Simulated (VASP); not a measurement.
# Al (P6_3/mmc) in VASP: a series of runs

Al is run at these levels: r2SCAN; tasks: single point.

All numbers are computed with VASP 6.6.1; they aren't measurements. Logs are shortened: lines on timing, memory, paths and dates and some standing lists are left out, and cuts for length are marked.

**1. The cell of the first run**

The structure is hexagonal, space group P6_3/mmc (No. 194). Conventional cell: a = 2.738 Å, b = 2.738 Å, c = 4.806 Å, α = 90.00°, β = 90.00°, γ = 120.00°. Al (site symmetry -6m2) has 12 Al at 2.74 to 2.88 Å within 3.6 Å.

This isn't the form of Al at room conditions, which is fcc.

**2. Single point, r2SCAN (strain -0.025 along x and y, +0.025 along z)**

File POSCAR:

```
Al
1.0
    2.7378842315      0.0000000000      0.0000000000
   -1.3689421157      2.3710772971      0.0000000000
    0.0000000000      0.0000000000      4.8063076364
Al
2
Direct
    0.6666666667      0.3333333333      0.7500000000
    0.3333333333      0.6666666667      0.2500000000
```

File INCAR.step1:

```
SYSTEM = Al
ALGO = Normal
EDIFF = 1E-4
ENCUT = 520
GGA = PE
ISMEAR = 0
LASPH = .TRUE.
LCHARG = .FALSE.
LREAL = .FALSE.
LWAVE = .TRUE.
NBANDS = 10
NELM = 80
PREC = Accurate
SIGMA = 0.15
```

File INCAR.step2:

```
SYSTEM = Al
ALGO = Normal
EDIFF = 1E-6
ENCUT = 520
ISIF = 2
ISMEAR = 0
ISTART = 1
LASPH = .TRUE.
LCHARG = .FALSE.
LMIXTAU = .TRUE.
LREAL = .FALSE.
LWAVE = .FALSE.
METAGGA = R2SCAN
NBANDS = 10
NELM = 80
PREC = Accurate
SIGMA = 0.15
```

File KPOINTS:

```
k-points
0
G
  24 24 14
  0 0 0
```

Potentials or basis: VASP PAW PBE potentials, release 64 (Al).

Run with:

```console
$ cat potpaw_PBE.64/Al/POTCAR > POTCAR
$ cp INCAR.step1 INCAR
$ mpirun -np 1 vasp_std > vasp.out
$ cp INCAR.step2 INCAR
$ mpirun -np 1 vasp_std > vasp.out
```

OUTCAR:

```text
SYSTEM = Al
   EDIFF = 1E-6
   ENCUT = 520
   ISIF = 2
   ISMEAR = 0
   ISTART = 1
   LASPH = .TRUE.
   LREAL = .FALSE.
   METAGGA = R2SCAN
   NELM = 80
   PREC = Accurate

 ion  position               nearest neighbor table
   1  0.667  0.333  0.750-   2 2.88   2 2.88   2 2.88   2 2.88   2 2.88   2 2.88
   2  0.333  0.667  0.250-   1 2.88   1 2.88   1 2.88   1 2.88   1 2.88   1 2.88

  LATTYP: Found a hexagonal cell.
 ALAT       =     2.7378842315
 C/A-ratio  =     1.7554824200

  Lattice vectors:

 A1 = (   2.7378842315,   0.0000000000,   0.0000000000)
 A2 = (  -1.3689421157,   2.3710772971,   0.0000000000)
 A3 = (   0.0000000000,   0.0000000000,   4.8063076364)

Analysis of symmetry for initial positions (statically):
=====================================================================
 Subroutine PRICEL returns:
 Original cell was already a primitive cell.

 Routine SETGRP: Setting up the symmetry group for a
 hexagonal supercell.

 Subroutine GETGRP returns: Found 24 space group operations
 (whereof 12 operations were pure point group operations)
 out of a pool of 24 trial point group operations.

The static configuration has the point symmetry D_3d.
 The point group associated with its full space group is D_6h.

Analysis of symmetry for dynamics (positions and initial velocities):
=====================================================================
 Subroutine PRICEL returns:
 Original cell was already a primitive cell.

 Routine SETGRP: Setting up the symmetry group for a
 hexagonal supercell.

 Subroutine GETGRP returns: Found 24 space group operations
 (whereof 12 operations were pure point group operations)
 out of a pool of 24 trial point group operations.

The dynamic configuration has the point symmetry D_3d.
 The point group associated with its full space group is D_6h.

 Subroutine INISYM returns: Found 24 space group operations
 (whereof 12 operations are pure point group operations),
 and found     1 'primitive' translations

----------------------------------------------------------------------------------------

                                     Primitive cell

  volume of cell :      31.2013

  direct lattice vectors                    reciprocal lattice vectors
     2.737884231  0.000000000  0.000000000     0.365245538  0.210874610  0.000000000
    -1.368942116  2.371077297  0.000000000     0.000000000  0.421749220  0.000000000
     0.000000000  0.000000000  4.806307636     0.000000000  0.000000000  0.208059924

  length of vectors
     2.737884231  2.737884231  4.806307636     0.421749220  0.421749220  0.208059924

  position of ions in fractional coordinates (direct lattice)
     0.666666667  0.333333333  0.750000000
     0.333333333  0.666666667  0.250000000

  ion indices of the primitive-cell ions
   primitive index   ion index
                 1           1
                 2           2

----------------------------------------------------------------------------------------

 KPOINTS: k-points

Automatic generation of k-mesh.
 Grid dimensions read from file:
 generate k-points for:   24   24   14

 Generating k-lattice:

  Cartesian coordinates                     Fractional coordinates (reciprocal lattice)
     0.015218564  0.008786442  0.000000000     0.041666667 -0.000000000  0.000000000
     0.000000000  0.017572884  0.000000000     0.000000000  0.041666667  0.000000000
     0.000000000  0.000000000  0.014861423     0.000000000  0.000000000  0.071428571

  Length of vectors
     0.017572884  0.017572884  0.014861423

  Shift w.r.t. Gamma in fractional coordinates (k-lattice)
     0.000000000  0.000000000  0.000000000

 Subroutine IBZKPT returns following result:
 ===========================================

 Found    488 irreducible k-points:

 Following reciprocal coordinates:
            Coordinates               Weight
  0.000000  0.000000  0.000000      1.000000
  0.041667 -0.000000  0.000000      6.000000
  0.083333  0.000000  0.000000      6.000000
  0.125000 -0.000000  0.000000      6.000000
  0.166667  0.000000  0.000000      6.000000
  0.208333  0.000000  0.000000      6.000000
[... 16 lines left out ...]
  0.416667  0.041667  0.000000     12.000000
  0.458333  0.041667  0.000000     12.000000
 [... further k-points ...]
   k-points           NKPTS =    488   k-points in BZ     NKDIM =    488   number of bands    NBANDS=     10
   number of dos      NEDOS =    301   number of ions     NIONS =      2
   total plane-waves  NPLWV =  14400
   dimension x,y,z NGX =    20 NGY =   20 NGZ =   36
   dimension x,y,z NGXF=    40 NGYF=   40 NGZF=   72
   ions per type =               2
   NGX,Y,Z   is equivalent  to a cutoff of  12.14, 12.14, 12.45 a.u.
   NGXF,Y,Z  is equivalent  to a cutoff of  24.29, 24.29, 24.90 a.u.
 SYSTEM =  Al
   PREC   = accura    normal or accurate (medium, high low for compatibility)
   ISTART =      1    job   : 0-new  1-cont  2-samecut
   ICHARG =      0    charge: 1-file 2-atom 10-const
   ISPIN  =      1    spin polarized calculation?
   LNONCOLLINEAR =      F non collinear calculations
   LSORBIT =      F    spin-orbit coupling
   LASPH  =      T    aspherical Exc in radial PAW
   ENCUT  =  520.0 eV  38.22 Ry    6.18 a.u.   5.09  5.09  8.94*2*pi/ulx,y,z
   NELM   =     80;   NELMIN=  2; NELMDL=  0     # of ELM steps
   EDIFF  = 0.1E-05   stopping-criterion for ELM
   LREAL  =      F    real-space projection
   EDIFFG = 0.1E-04   stopping-criterion for IOM
   NSW    =      0    number of steps for IOM
   IBRION =     -1    ionic relax: 0-MD 1-quasi-New 2-CG
   NFREE  =      0    steps in history (QN), initial steepest desc. (CG)
   ISIF   =      2    stress and relaxation
   ISYM   =      2    0-nonsym 1-usesym 2-fastsym
   POTIM  = 0.5000    time-step for ionic-motion
   TEBEG  =    0.0;   TEEND  =   0.0 temperature during run
   PSTRESS=    0.0 pullay stress
   NELECT =       6.0000    total number of electrons
   NUPDOWN=      -1.0000    fix difference up-down
   EMIN   =  10.00;   EMAX   =-10.00  energy-range for DOS
   EFERMI =   0.00;   METHOD = LEGACY
   ISMEAR =     0;   SIGMA  =   0.15  broadening in eV -4-tet -1-fermi 0-gaus
   EFERMI_NEDOS =   21; number of points for ismear=-14 and -15
   IALGO  =     38    algorithm
   IMIX   =      4    mixing-type and parameters
     AMIX     =   0.40;   BMIX     =  1.00
     AMIX_MAG =   1.60;   BMIX_MAG =  1.00
  volume/ion in A,a.u.               =      15.60       105.28
  Fermi-wavevector in a.u.,A,eV,Ry     =   0.944933  1.785665 12.148626  0.892899
  Thomas-Fermi vector in A             =   2.072786
   LORBIT       =      0    0 simple, 1 ext, 2 COOP (PROOUT), +10 PAW based schemes
   METAGGA = R2SCAN    functional components
   LHFCALC =     F    Hartree Fock is set to
   AEXX    =    0.0000 exact exchange contribution
   IVDW    =     0    specifies the selected vdW correction
   LEPSILON=     F    determine dielectric tensor
   LRPA    =     F    only Hartree local field effects (RPA)
 non-spin polarized calculation
 Gauss-broadening in eV      SIGMA  =   0.15
  energy-cutoff  :      520.00
  volume of cell :       31.20
 maximum number of plane-waves:       854
   NGX = 11   NGY = 11   NGZ = 17

 number of electron       6.0000000 magnetization

 Free energy of the ion-electron system (eV)
  ---------------------------------------------------
  ext. energy  EPLUGINS =         0.00000000
  ---------------------------------------------------
  free energy    TOTEN  =       -13.37333358 eV

  energy without entropy =      -13.36506016  energy(sigma->0) =      -13.36919687

 E-fermi :   8.6013     XC(G=0): -11.1207

 val. band max:        8.5989141897   @ k =   0.2500   0.1250   0.2143
 cond. band min:       8.6199873831   @ k =   0.2917   0.2083   0.5000
 fundamental gap:      0.0210731934
 Fermi energy:         8.6012622305

 k-point     1 :       0.0000    0.0000    0.0000
  band No.  band energies     occupation
      1      -3.6406      2.00000
      2       2.9684      2.00000
      3       3.0663      2.00000
      4      20.4065      0.00000
      5      21.5692      0.00000
      6      21.5692      0.00000
      7      21.7197      0.00000
      8      21.7197      0.00000
      9      22.2071      0.00000
     10      25.2880      0.00000

 k-point     2 :       0.0417   -0.0000    0.0000
  band No.  band energies     occupation
      1      -3.5921      2.00000
      2       3.0139      2.00000
      3       3.1131      2.00000
      4      19.9234      0.00000
      5      20.7323      0.00000
      6      20.7454      0.00000
      7      22.0819      0.00000
      8      22.2432      0.00000
      9      22.6080      0.00000
     10      25.6152      0.00000

 k-point     3 :       0.0833    0.0000    0.0000
  band No.  band energies     occupation
      1      -3.4466      2.00000
      2       3.1504      2.00000
      3       3.2531      2.00000
      4      18.3554      0.00000
      5      19.8951      0.00000
      6      20.4410      0.00000
      7      21.7385      0.00000
      8      22.3484      0.00000
      9      23.5307      0.00000
     10      24.6249      0.00000

 k-point     4 :       0.1250   -0.0000    0.0000
  band No.  band energies     occupation
      1      -3.2045      2.00000
      2       3.3779      2.00000
      3       3.4852      2.00000
      4      16.6070      0.00000
      5      19.1337      0.00000
      6      19.9664      0.00000
      7      21.1989      0.00000
      8      22.4503      0.00000
      9      22.9922      0.00000
     10      23.7078      0.00000
[... 222 lines left out ...]
 k-point    22 :       0.3750    0.0417    0.0000
  band No.  band energies     occupation
      1       0.6997      2.00000
      2       5.8669      2.00000
      3       7.1078      2.00000
      4       7.7841      2.00000
      5      12.5130      0.00000
      6      12.6328      0.00000
      7      15.4306      0.00000
      8      18.8384      0.00000
      9      20.9831      0.00000
     10      21.1786      0.00000

 k-point    23 :       0.4167    0.0417    0.0000
  band No.  band energies     occupation
      1       1.6310      2.00000
      2       4.8555      2.00000
      3       8.0090      2.00000
      4       8.3693      1.97124
      5      11.3678      0.00000
      6      11.4268      0.00000
      7      15.2174      0.00000
      8      18.6653      0.00000
      9      20.8533      0.00000
     10      20.9926      0.00000

 k-point    24 :       0.4583    0.0417    0.0000
  band No.  band energies     occupation
      1       2.6407      2.00000
      2       3.7341      2.00000
      3       8.9552      0.00085
      4       9.1440      0.00000
      5      10.2394      0.00000
      6      10.4689      0.00000
      7      15.1145      0.00000
      8      18.5779      0.00000
      9      20.7877      0.00000
     10      20.8996      0.00000

 [... further k-points ...]
[... 5 lines left out ...]
  --------------------------------------------------------------------------------------
  -------------------------------------------------------------------------------------
  Total        0.9631131      0.9631131     -0.3164345      0.0000000     -0.0000000      0.0000000
  in kB       49.4556062     49.4556062    -16.2488279      0.0000000     -0.0000000      0.0000000
  external PRESSURE =      27.5541281 kB  Pullay stress =       0.0000000 kB

 VOLUME and BASIS-vectors are now :
 -----------------------------------------------------------------------------
  energy-cutoff  :      520.00
  volume of cell :       31.20
      direct lattice vectors                 reciprocal lattice vectors
     2.737884231  0.000000000  0.000000000     0.365245538  0.210874610  0.000000000
    -1.368942116  2.371077297  0.000000000     0.000000000  0.421749220  0.000000000
     0.000000000  0.000000000  4.806307636     0.000000000  0.000000000  0.208059924

 POSITION                                       TOTAL-FORCE (eV/Angst)
 -----------------------------------------------------------------------------------
      1.36894      0.79036      3.60473         0.000000     -0.000000      0.000000
     -0.00000      1.58072      1.20158        -0.000000      0.000000      0.000000
 -----------------------------------------------------------------------------------
    total drift:                                0.000000     -0.000000      0.000000

  FREE ENERGIE OF THE ION-ELECTRON SYSTEM (eV)
  ---------------------------------------------------
  free  energy   TOTEN  =       -13.3733335832 eV

  energy  without entropy=      -13.3650601608  energy(sigma->0) =      -13.36919687
```

Wall time 6.1 min (1 thread of Oxide Virtual Turin-like, shared host); peak memory 0.2 GiB.

What came out:

| Item | Value |
| --- | --- |
| Free energy | -13.3733 eV |
| Pressure | 2.8 GPa |
| Band gap on the k mesh | zero (bands 3 and 4 overlap by 7.11 eV) |

Stress tensor (GPa, compression positive):
```
 4.95  0.00  0.00
 0.00  4.95  0.00
 0.00  0.00 -1.62
```

Caveat: the cell differs from its parent crystal (strain -0.025 along x and y, +0.025 along z); the stress differs along the axes, from -2 to 5 GPa; the PAW data sets were made with another functional, which shifts forces and pressure a little.

(Continued in part 2 of 2.)

The gap in the log of VASP goes by the Fermi energy; the results here count the filled bands.